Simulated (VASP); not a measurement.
Write the native input for VASP 6.6.1 that does the following.

```yaml
Task: single point
Functional: LDA
Potentials_or_basis: VASP PAW LDA potentials, release 64 (Mo_sv, Se)
Cutoff: 500 eV
k_mesh: 6 × 6 × 2
Occupations: gaussian, width 0.01 eV
Spin: no spin polarisation
Dipole_correction: no
Further_INCAR_settings: ALGO = Normal; EDIFF = 1e-06; NBANDS = 35
```

The structure of MoSe2 lies in POSCAR:

```
MoSe2
1.0
    3.2646853468      0.0000000000      0.0000000000
   -1.6323426734      2.8273004457      0.0000000000
    0.0000000000      0.0000000000     12.6965568778
Mo Se
2 4
Direct
    0.3333333333      0.6666666667      0.2500000000
    0.6666666667      0.3333333333      0.7500000000
    0.3333333333      0.6666666667      0.6199266990
    0.6666666667      0.3333333333      0.1199266990
    0.3333333333      0.6666666667      0.8800733010
    0.6666666667      0.3333333333      0.3800733010
```

This cell differs from its parent crystal: film at in-plane strain +0.005.

One way to write it, as run:

INCAR

```
SYSTEM = MoSe2
ALGO = Normal
EDIFF = 1E-6
ENCUT = 500
GGA_COMPAT = .False.
ISIF = 2
ISMEAR = 0
LASPH = .True.
LCHARG = .True.
LELF = .True.
LREAL = .False.
LVHAR = .True.
LWAVE = .False.
NBANDS = 35
NELM = 120
PREC = Accurate
SIGMA = 0.01
```

KPOINTS

```
k-points
0
Gamma
  6 6 2
  0 0 0
```

Potentials or basis: VASP PAW LDA potentials, release 64 (Mo_sv, Se).

Command:

```bash
$ cat potpaw_LDA.64/Mo_sv/POTCAR potpaw_LDA.64/Se/POTCAR > POTCAR
$ mpirun -np 1 vasp_std > vasp.out
```

Results of the run:

| Quantity | Value |
| --- | --- |
| Pressure | -0.2 GPa |
| Largest force | 0.075 eV/Å |
| Band gap on the k mesh | 0.73 eV (least direct gap 1.47 eV) |

Caveat: the cell differs from its parent crystal (film at in-plane strain +0.005).

Run time: 75 s on 1 thread of Intel Xeon 8259CL, with other jobs on the host, peak memory 0.2 GiB.
